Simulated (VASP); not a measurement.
Write the native input for VASP 6.6.1 that does the following.

- Task: single point
- Functional: PBE
- Potentials or basis: VASP PAW PBE potentials, release 64 (Mo_sv, S)
- Cutoff: 500 eV
- k mesh: 9 × 9 × 2
- Occupations: fermi-dirac, width 0.1 eV
- Spin: no spin polarisation
- Dipole correction: no
- Further INCAR settings: ALGO = Normal; EDIFF = 1e-06; NBANDS = 35

The structure of MoS2 lies in POSCAR:

```
MoS2
1.0
    3.1690000000      0.0000000000      0.0000000000
   -1.5845000000      2.7444350000      0.0000000000
    0.0000000000      0.0000000000     12.3240000000
Mo S
2 4
Direct
    0.3333333333      0.6666666667      0.2500000000
    0.6666666667      0.3333333333      0.7500000000
    0.3333333333      0.6666666667      0.6230000000
    0.6666666667      0.3333333333      0.1230000000
    0.3333333333      0.6666666667      0.8770000000
    0.6666666667      0.3333333333      0.3770000000
```

The input as run:

INCAR

```
PREC = Accurate
ENCUT = 500
EDIFF = 1E-6
ISMEAR = -1
SIGMA = 0.1
LREAL = F
LASPH = T
NELM = 120
ALGO = Normal
ISIF = 2
LWAVE = F
LCHARG = T
GGA = PE
LELF = T
LVHAR = T
NBANDS = 35
GGA_COMPAT = F
```

KPOINTS

```
regular mesh
0
Gamma
  9 9 2
```

Potentials or basis: VASP PAW PBE potentials, release 64 (Mo_sv, S).

The run is started by

```console
$ cat potpaw_PBE.64/Mo_sv/POTCAR potpaw_PBE.64/S/POTCAR > POTCAR
$ mpirun -np 1 vasp_std > vasp.out
```

It gave:

```json
{
 "Pressure": "1.9 GPa",
 "Largest force": "0.078 eV/Å",
 "Band gap on the k mesh": "0.97 eV (least direct gap 1.66 eV)"
}
```

Caveat: this functional lacks dispersion, which binds layers or chains, so the pressure and a relaxed spacing across them are unreliable.

Run time: 65 s on 1 thread of Intel Xeon 8481C, with other jobs on the host, peak memory 0.25 GiB.
